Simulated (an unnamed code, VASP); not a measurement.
KCd2P2: VASP beside the unnamed code

```
CELL_PARAMETERS angstrom
4.99167 0.00000 0.00000
-2.49583 4.32291 0.00000
0.00000 0.00000 6.28491
ATOMIC_POSITIONS crystal
K 0.66667 0.33333 0.00000
Cd 0.66667 0.33333 0.50000
Cd 0.33333 0.66667 0.00000
P 0.00000 0.00000 0.67786
P 0.00000 0.00000 0.32214
```

Change from the starting cell: species swapped into the Sr2ZnAs2 type (P-6m2, No. 187).

Alike in both runs: task relaxation of cell and atoms; functional PBE; k mesh 12 × 12 × 6; occupations gaussian, width 0.1 eV; no spin polarisation.

|  | VASP | unnamed code |
| --- | --- | --- |
| version | VASP 6.6.1 | unnamed code |
| potentials or method | VASP PAW PBE potentials, release 64 (K_sv, Cd, P) | scalar-relativistic, plane waves, PAW |
| plane-wave cutoff (eV) | 500 | 420 |
| valence electrons in the cell | 43 | 59 |

VASP gave:

```
gap on the k mesh at the Fermi level, each at its own relaxed structure (eV)  : none
relaxed volume (Å³/atom)                                                      : 27.75
relaxed length of the cell vector where the two differ most in proportion (Å) : 5.054
```

Question: Estimate the unnamed code's values.

Answer: gap on the k mesh at the Fermi level, each at its own relaxed structure (eV): none; relaxed volume (Å³/atom): 27.55; relaxed length of the cell vector where the two differ most in proportion (Å): 5.037.

A gap of «none» marks a metal or a gap that the smearing closes. VASP's potentials hold 43 valence electrons a cell and the unnamed code's 59, so a difference there can come from the potentials and not from the codes.

Run times:

|  | VASP | unnamed code |
| --- | --- | --- |
| wall time | not given | 109 s |
| run on | 1 core | 1 thread |
| processor | virtual AMD Turin | Intel Xeon 6975P-C (Granite Rapids) |
| launch command | `mpirun -np 1 vasp_std > vasp.out` | `dft run input.yaml --threads 1 --pin off --max-ram 2560MiB --backend cpu --events-out ev --progress --plain --runs-dir out` |

Each time is that of a single run on a host shared with other jobs, which can slow it. The unnamed code's time covers its whole relaxation, of 6 steps. The unnamed code was a development build.
